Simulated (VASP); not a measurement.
# TiSn in VASP: further runs

Aim: see how the results for TiSn move with the level of theory and the settings. Levels: PBE, PBEsol-based global hybrid with 25 % exact exchange. Tasks: single point.

Program: VASP 6.6.1. These are calculated values, not measurements. Logs are shortened: lines on timing, memory, paths and dates and some standing lists are left out, and cuts for length are marked.

## Step 1: The cell of the first run

The typed cell holds 2 atoms: a = 3.961 Å, b = 3.961 Å, c = 3.961 Å, α = 60.00°, β = 60.00°, γ = 60.00°.

## Step 2: Single point, PBE (atoms moved at random)

INCAR

```
SYSTEM = TiSn
PREC = Accurate
ENCUT = 520
EDIFF = 1E-6
ISMEAR = -1
SIGMA = 0.05
LREAL = .False.
LASPH = .True.
NELM = 60
ALGO = Fast
ISIF = 2
LWAVE = .False.
LCHARG = .False.
GGA = PE
NBANDS = 20
```

KPOINTS

```
regular mesh
0
Gamma
  8 8 8
  0 0 0
```

POSCAR

```
TiSn
1.0
    0.0000000000      2.8005500000      2.8005500000
    2.8005500000      0.0000000000      2.8005500000
    2.8005500000      2.8005500000      0.0000000000
Ti Sn
1 1
Direct
    0.0089160000     -0.0072300000     -0.0059980000
    0.5031900000      0.4973620000      0.5021440000
```

Potentials or basis: VASP PAW PBE potentials, release 64 (Ti_sv, Sn_d).

Started as:

```sh
$ cat potpaw_PBE.64/Ti_sv/POTCAR potpaw_PBE.64/Sn_d/POTCAR > POTCAR
$ mpirun -np 1 vasp_std > vasp.out
```

OUTCAR:

```text
SYSTEM = TiSn
   PREC = Accurate
   ENCUT = 520
   EDIFF = 1E-6
   ISMEAR = -1
   LREAL = .False.
   LASPH = .True.
   NELM = 60
   ISIF = 2
   GGA = PE

 ion  position               nearest neighbor table
   1  0.009  0.993  0.994-   2 2.76   2 2.79   2 2.80   2 2.80   2 2.81   2 2.84
   2  0.503  0.497  0.502-   1 2.76   1 2.79   1 2.80   1 2.80   1 2.81   1 2.84

  LATTYP: Found a face centered cubic cell.
 ALAT       =     5.6011000000

  Lattice vectors:

 A1 = (   0.0000000000,   2.8005500000,   2.8005500000)
 A2 = (   2.8005500000,   0.0000000000,   2.8005500000)
 A3 = (   2.8005500000,   2.8005500000,   0.0000000000)

Analysis of symmetry for initial positions (statically):
=====================================================================
 Subroutine PRICEL returns:
 Original cell was already a primitive cell.

 Routine SETGRP: Setting up the symmetry group for a
 face centered cubic supercell.

 Subroutine GETGRP returns: Found  1 space group operations
 (whereof  1 operations were pure point group operations)
 out of a pool of 48 trial point group operations.

The static configuration has the point symmetry C_1 .

Analysis of symmetry for dynamics (positions and initial velocities):
=====================================================================
 Subroutine PRICEL returns:
 Original cell was already a primitive cell.

 Routine SETGRP: Setting up the symmetry group for a
 face centered cubic supercell.

 Subroutine GETGRP returns: Found  1 space group operations
 (whereof  1 operations were pure point group operations)
 out of a pool of 48 trial point group operations.

The dynamic configuration has the point symmetry C_1 .

 Subroutine INISYM returns: Found  1 space group operations
 (whereof  1 operations are pure point group operations),
 and found     1 'primitive' translations

----------------------------------------------------------------------------------------

                                     Primitive cell

  volume of cell :      43.9299

  direct lattice vectors                    reciprocal lattice vectors
     0.000000000  2.800550000  2.800550000    -0.178536359  0.178536359  0.178536359
     2.800550000  0.000000000  2.800550000     0.178536359 -0.178536359  0.178536359
     2.800550000  2.800550000  0.000000000     0.178536359  0.178536359 -0.178536359

  length of vectors
     3.960575792  3.960575792  3.960575792     0.309234045  0.309234045  0.309234045

  position of ions in fractional coordinates (direct lattice)
     0.008916000  0.992770000  0.994002000
     0.503190000  0.497362000  0.502144000

  ion indices of the primitive-cell ions
   primitive index   ion index
                 1           1
                 2           2

----------------------------------------------------------------------------------------

 KPOINTS: regular mesh

Automatic generation of k-mesh.
 Grid dimensions read from file:
 generate k-points for:    8    8    8

 Generating k-lattice:

  Cartesian coordinates                     Fractional coordinates (reciprocal lattice)
    -0.022317045  0.022317045  0.022317045     0.125000000  0.000000000  0.000000000
     0.022317045 -0.022317045  0.022317045     0.000000000  0.125000000  0.000000000
     0.022317045  0.022317045 -0.022317045     0.000000000  0.000000000  0.125000000

  Length of vectors
     0.038654256  0.038654256  0.038654256

  Shift w.r.t. Gamma in fractional coordinates (k-lattice)
     0.000000000  0.000000000  0.000000000

 Subroutine IBZKPT returns following result:
 ===========================================

 Found    260 irreducible k-points:

 Following reciprocal coordinates:
            Coordinates               Weight
  0.000000  0.000000  0.000000      1.000000
  0.125000  0.000000  0.000000      2.000000
  0.000000  0.125000  0.000000      2.000000
  0.000000  0.000000  0.125000      2.000000
  0.125000  0.125000  0.125000      2.000000
  0.250000  0.000000  0.000000      2.000000
[... 16 lines left out ...]
  0.125000  0.000000  0.250000      2.000000
  0.125000  0.125000 -0.125000      2.000000
 [... further k-points ...]
   k-points           NKPTS =    260   k-points in BZ     NKDIM =    260   number of bands    NBANDS=     20
   number of dos      NEDOS =    301   number of ions     NIONS =      2
   total plane-waves  NPLWV =  27000
   dimension x,y,z NGX =    30 NGY =   30 NGZ =   30
   dimension x,y,z NGXF=    60 NGYF=   60 NGZF=   60
   ions per type =               1   1
   NGX,Y,Z   is equivalent  to a cutoff of  12.59, 12.59, 12.59 a.u.
   NGXF,Y,Z  is equivalent  to a cutoff of  25.19, 25.19, 25.19 a.u.
 SYSTEM =  TiSn
   PREC   = accura    normal or accurate (medium, high low for compatibility)
   ISTART =      0    job   : 0-new  1-cont  2-samecut
   ICHARG =      2    charge: 1-file 2-atom 10-const
   ISPIN  =      1    spin polarized calculation?
   LNONCOLLINEAR =      F non collinear calculations
[... 38 lines left out ...]
  volume of cell :       43.93
 maximum number of plane-waves:      1243
 NGX is ok and might be reduce to    30
   NGX = 15   NGY = 15   NGZ = 15

 number of electron      26.0000004 magnetization

 Free energy of the ion-electron system (eV)
  ---------------------------------------------------
  ext. energy  EPLUGINS =         0.00000000
  ---------------------------------------------------
  free energy    TOTEN  =       -11.80207283 eV

  energy without entropy =      -11.79463509  energy(sigma->0) =      -11.79835396

 E-fermi :   8.1889     XC(G=0): -10.8238

 val. band max:        8.1814013875   @ k =   0.1250   0.1250   0.0000
 cond. band min:       8.2933130640   @ k =   0.0000   0.0000   0.0000
 fundamental gap:      0.1119116765
 Fermi energy:         8.1888583171

 k-point     1 :       0.0000    0.0000    0.0000
  band No.  band energies     occupation
      1     -49.1299      2.00000
      2     -25.3933      2.00000
      3     -25.3933      2.00000
      4     -25.3930      2.00000
      5     -12.6894      2.00000
      6     -12.6892      2.00000
[... 12 lines left out ...]
     19      16.0216      0.00000
     20      16.7090      0.00000

 k-point     2 :       0.1250    0.0000    0.0000
  band No.  band energies     occupation
      1     -49.1296      2.00000
      2     -25.3978      2.00000
      3     -25.3945      2.00000
      4     -25.3943      2.00000
      5     -12.6850      2.00000
      6     -12.6848      2.00000
[... 12 lines left out ...]
     19      15.8015      0.00000
     20      17.3496      0.00000

 k-point     3 :       0.0000    0.1250    0.0000
  band No.  band energies     occupation
      1     -49.1296      2.00000
      2     -25.3978      2.00000
      3     -25.3945      2.00000
      4     -25.3943      2.00000
      5     -12.6850      2.00000
      6     -12.6848      2.00000
[... 12 lines left out ...]
     19      15.8016      0.00000
     20      17.3413      0.00000

 k-point     4 :       0.0000    0.0000    0.1250
  band No.  band energies     occupation
      1     -49.1296      2.00000
      2     -25.3979      2.00000
      3     -25.3945      2.00000
      4     -25.3942      2.00000
      5     -12.6850      2.00000
      6     -12.6848      2.00000
[... 12 lines left out ...]
     19      15.8014      0.00000
     20      17.3489      0.00000

 k-point     5 :       0.1250    0.1250    0.1250
  band No.  band energies     occupation
      1     -49.1296      2.00000
      2     -25.3979      2.00000
      3     -25.3945      2.00000
      4     -25.3943      2.00000
      5     -12.6850      2.00000
      6     -12.6848      2.00000
[... 12 lines left out ...]
     19      15.8015      0.00000
     20      17.3508      0.00000
[... 353 lines left out ...]
      6     -12.6747      2.00000
[... 12 lines left out ...]
     19      15.7666      0.00000
     20      15.8001      0.00000

 k-point    22 :       0.0000    0.2500    0.1250
  band No.  band energies     occupation
      1     -49.1289      2.00000
      2     -25.4069      2.00000
      3     -25.3975      2.00000
      4     -25.3973      2.00000
      5     -12.6799      2.00000
      6     -12.6748      2.00000
[... 12 lines left out ...]
     19      15.7531      0.00000
     20      15.8134      0.00000

 k-point    23 :       0.1250    0.0000    0.2500
  band No.  band energies     occupation
      1     -49.1289      2.00000
      2     -25.4071      2.00000
      3     -25.3975      2.00000
      4     -25.3971      2.00000
      5     -12.6801      2.00000
      6     -12.6747      2.00000
[... 12 lines left out ...]
     19      15.7666      0.00000
     20      15.8004      0.00000

 k-point    24 :       0.1250    0.1250   -0.1250
  band No.  band energies     occupation
      1     -49.1289      2.00000
      2     -25.4071      2.00000
      3     -25.3975      2.00000
      4     -25.3971      2.00000
      5     -12.6801      2.00000
      6     -12.6747      2.00000
[... 12 lines left out ...]
     19      15.7664      0.00000
     20      15.8008      0.00000

 [... further k-points ...]

------------------------ aborting loop because EDIFF is reached ----------------------------------------

  FORCE on cell =-STRESS in cart. coord.  units (eV):
  Direction    XX          YY          ZZ          XY          YZ          ZX
  --------------------------------------------------------------------------------------
  -------------------------------------------------------------------------------------
  Total        0.0281433     -0.0077871     -0.0087148     -0.0049729      0.0004538      0.0023078
  in kB        1.0264205     -0.2840035     -0.3178413     -0.1813679      0.0165503      0.0841693
  external PRESSURE =       0.1415252 kB  Pullay stress =       0.0000000 kB

 VOLUME and BASIS-vectors are now :
 -----------------------------------------------------------------------------
  energy-cutoff  :      520.00
  volume of cell :       43.93
      direct lattice vectors                 reciprocal lattice vectors
     0.000000000  2.800550000  2.800550000    -0.178536359  0.178536359  0.178536359
     2.800550000  0.000000000  2.800550000     0.178536359 -0.178536359  0.178536359
     2.800550000  2.800550000  0.000000000     0.178536359  0.178536359 -0.178536359

 POSITION                                       TOTAL-FORCE (eV/Angst)
 -----------------------------------------------------------------------------------
      5.56405      2.80872      2.80527         0.259684      0.049310     -0.023014
      2.79917      2.81549      2.80210        -0.259684     -0.049310      0.023014
 -----------------------------------------------------------------------------------
    total drift:                                0.000106     -0.000443     -0.000045

  FREE ENERGIE OF THE ION-ELECTRON SYSTEM (eV)
  ---------------------------------------------------
  free  energy   TOTEN  =       -11.8020728285 eV

  energy  without entropy=      -11.7946350945  energy(sigma->0) =      -11.79835396
```

It took 9.5 min on 1 thread of Intel Xeon Platinum 8259CL at 2.50GHz (Skylake/Cascade Lake), shared host; peak memory 0.36 GiB.

Results:

```yaml
Free_energy: -11.8021 eV
Pressure: 0.0 GPa
Largest_force: 0.265 eV/Å
Band_gap_on_the_k_mesh: zero (bands 13 and 14 overlap by 0.34 eV)
```

Forces on the atoms (eV/Å):
```
Ti   0.260  0.049 -0.023
Sn  -0.260 -0.049  0.023
```

Levels at points of the mesh, in eV from the Fermi level:
```csv
k point,band 9,band 10,band 11,band 12,band 13,band 14,band 15,band 16,band 17,band 18
"(0.00, 0.00, 0.00)",-20.81,-9.67,0.10,0.10,0.11,0.44,0.45,3.34,3.34,3.34
"(0.50, 0.00, 0.00)",-20.78,-7.04,-4.61,-1.44,-1.44,0.97,0.97,1.43,5.30,6.26
"(0.00, 0.50, 0.00)",-20.78,-7.04,-4.61,-1.44,-1.44,0.97,0.97,1.43,5.30,6.27
"(0.00, 0.00, 0.50)",-20.78,-7.04,-4.61,-1.44,-1.44,0.97,0.97,1.43,5.31,6.27
"(0.50, 0.50, 0.50)",-20.78,-7.04,-4.61,-1.44,-1.44,0.97,0.97,1.43,5.31,6.27
"(0.50, 0.50, 0.00)",-20.76,-6.95,-3.37,-0.98,0.18,0.19,0.86,1.30,1.30,2.05
"(0.00, 0.50, 0.50)",-20.76,-6.95,-3.36,-0.97,0.18,0.18,0.86,1.30,1.30,2.04
"(0.50, 0.00, 0.50)",-20.76,-6.95,-3.37,-0.98,0.18,0.19,0.86,1.30,1.30,2.05
```

Caveat: the cell differs from its parent crystal (atoms moved at random); spin-orbit coupling is left out, which moves the levels of the heavy elements.

## Step 3: Single point, PBEsol-based global hybrid with 25 % exact exchange

This run uses another cell than the first one, of 20.62 Å³/atom.

POSCAR

```
TiSn
1.0
    0.0000000000      2.7420455901      2.7420455901
    2.7420455901      0.0000000000      2.7420455901
    2.7420455901      2.7420455901      0.0000000000
Ti Sn
1 1
Direct
    0.0000000000      0.0000000000      0.0000000000
    0.5000000000      0.5000000000      0.5000000000
```

INCAR.step1

```
SYSTEM = TiSn
ALGO = Normal ; EDIFF = 1E-5
ENCUT = 520 ; GGA = PE
ISIF = 2 ; ISMEAR = -1
LASPH = .TRUE. ; LCHARG = .FALSE.
LREAL = .FALSE. ; LWAVE = .TRUE.
NBANDS = 20 ; NELM = 80
PREC = Accurate ; SIGMA = 0.05
```

INCAR.step2

```
SYSTEM = TiSn
AEXX = 0.25 ; ALGO = Normal
EDIFF = 1E-7 ; ENCUT = 520
GGA = PS ; ISIF = 2
ISMEAR = -1 ; ISTART = 1
LASPH = .TRUE. ; LCHARG = .FALSE.
LHFCALC = .TRUE. ; LREAL = .FALSE.
LWAVE = .FALSE. ; NBANDS = 20
NELM = 80 ; PREC = Accurate
PRECFOCK = Normal ; SIGMA = 0.05
```

KPOINTS

```
k-points
0
G
  4 4 4
  0 0 0
```

Potentials or basis: VASP PAW PBE potentials, release 64 (Ti_sv, Sn_d).

Started as:

```sh
$ cat potpaw_PBE.64/Ti_sv/POTCAR potpaw_PBE.64/Sn_d/POTCAR > POTCAR
$ cp INCAR.step1 INCAR
$ mpirun -np 1 vasp_std > vasp.out
$ cp INCAR.step2 INCAR
$ mpirun -np 1 vasp_std > vasp.out
```

Wall time 25 min (1 thread of Intel Xeon Platinum 8375C at 2.90GHz (Ice Lake), shared host); peak memory 0.18 GiB.

Results (log left out):

```
Free energy            : -16.3807 eV
Pressure               : -0.1 GPa
Band gap on the k mesh : zero (bands 13 and 14 overlap by 1.20 eV)
```

Levels at points of the mesh, in eV from the Fermi level:
| k point | band 11 | band 12 | band 13 | band 14 | band 15 | band 16 |
| --- | --- | --- | --- | --- | --- | --- |
| (0.00, 0.00, 0.00) | 0.77 | 0.77 | 0.77 | 0.77 | 0.77 | 4.22 |
| (0.50, 0.00, 0.00) | -6.13 | -2.43 | -2.43 | 2.09 | 2.09 | 2.69 |
| (0.50, 0.50, 0.00) | -4.68 | -1.43 | 0.40 | 0.40 | 1.39 | 2.58 |

Caveat: the k points lie up to 0.50 Å⁻¹ apart, too coarse for converged energies and pressures of a metal; the PAW data sets were made with another functional, which shifts forces and pressure a little; spin-orbit coupling is left out, which moves the levels of the heavy elements.

## Step 4: Single point, PBEsol-based global hybrid with 25 % exact exchange

POSCAR

```
TiSn
1.0
    0.0000000000      2.8005500000      2.8005500000
    2.8005500000      0.0000000000      2.8005500000
    2.8005500000      2.8005500000      0.0000000000
Ti Sn
1 1
Direct
    0.0000000000      0.0000000000      0.0000000000
    0.5000000000      0.5000000000      0.5000000000
```

INCAR.step1

```
PREC     = Accurate       # precision mode
ENCUT    = 520            # plane-wave cutoff, eV
EDIFF    = 1E-5           # SCF threshold, eV
ISMEAR   = -1             # smearing method
SIGMA    = 0.05           # smearing width, eV
LREAL    = F              # projectors in reciprocal space
LASPH    = T              # aspherical terms in the spheres
NELM     = 100            # most SCF steps
ALGO     = Normal         # electronic algorithm
ISIF     = 2              # what is computed and relaxed
LWAVE    = T              # write WAVECAR
GGA      = PE             # functional
NBANDS   = 20             # bands
```

INCAR.step2

```
PREC     = Accurate       # precision mode
ENCUT    = 520            # plane-wave cutoff, eV
EDIFF    = 1E-6           # SCF threshold, eV
ISMEAR   = -1             # smearing method
SIGMA    = 0.05           # smearing width, eV
LREAL    = F              # projectors in reciprocal space
LASPH    = T              # aspherical terms in the spheres
NELM     = 100            # most SCF steps
ALGO     = Normal         # electronic algorithm
ISIF     = 2              # what is computed and relaxed
LWAVE    = F              # write WAVECAR
LCHARG   = T              # write CHGCAR
GGA      = PS             # functional
LHFCALC  = T              # exact exchange
AEXX     = 0.25           # exact-exchange fraction
PRECFOCK = Normal       
LELF     = T              # ELF
LVHAR    = T            
ISTART   = 1            
NBANDS   = 20             # bands
```

KPOINTS

```
regular mesh
0
Gamma
  4 4 4
```

Started as:

```sh
$ cat potpaw_PBE.64/Ti_sv/POTCAR potpaw_PBE.64/Sn_d/POTCAR > POTCAR
$ cp INCAR.step1 INCAR
$ mpirun -np 1 vasp_std > vasp.out
$ cp INCAR.step2 INCAR
$ mpirun -np 1 vasp_std > vasp.out
```

Run time: 19 min. Hardware: 1 thread of Intel Xeon Platinum 8375C at 2.90GHz (Ice Lake), shared host; peak memory 0.17 GiB.

It converged, with:

```yaml
Free_energy: -16.3301 eV
Pressure: -5.8 GPa
Band_gap_on_the_k_mesh: zero (bands 13 and 14 overlap by 1.20 eV)
```

Levels at points of the mesh, in eV from the Fermi level:
| k point | band 11 | band 12 | band 13 | band 14 | band 15 | band 16 |
| --- | --- | --- | --- | --- | --- | --- |
| (0.00, 0.00, 0.00) | 0.70 | 0.70 | 0.81 | 0.81 | 0.81 | 3.93 |
| (0.50, 0.00, 0.00) | -5.83 | -2.30 | -2.30 | 2.02 | 2.02 | 2.55 |
| (0.50, 0.50, 0.00) | -4.46 | -1.24 | 0.36 | 0.36 | 1.28 | 2.47 |

Caveat: the k points lie up to 0.49 Å⁻¹ apart, too coarse for converged energies and pressures of a metal; the PAW data sets were made with another functional, which shifts forces and pressure a little; spin-orbit coupling is left out, which moves the levels of the heavy elements.

## Step 5: The runs side by side

| level | cell | k mesh | grid for exact exchange (PRECFOCK) | share of exact exchange | gap on the mesh (eV) | pressure (GPa) |
| --- | --- | --- | --- | --- | --- | --- |
| PBE | a = 3.961 Å, angles 60.0°, 2 atoms, atomic positions A | 8 × 8 × 8 | - | - | none | 0.0 |
| PBEsol-based global hybrid with 25 % exact exchange | a = 3.878 Å, angles 60.0°, 2 atoms, atomic positions B | 4 × 4 × 4 | Normal | 0.25 | none | -0.1 |
| PBEsol-based global hybrid with 25 % exact exchange | a = 3.961 Å, angles 60.0°, 2 atoms, atomic positions B | 4 × 4 × 4 | Normal | 0.25 | none | -5.8 |

Alike in all rows: task single point; potentials or basis VASP PAW PBE potentials, release 64 (Ti_sv, Sn_d); no spin polarisation; cutoff (eV) 520; smearing fermi-dirac 0.05 eV.

Caveats: some runs use coarse meshes; spin-orbit coupling is left out, which moves the levels of the heavy elements; the PAW data sets were made with another functional, which shifts forces and pressure a little (at least some runs).

Absolute energies hang on the potentials; compare differences alone.
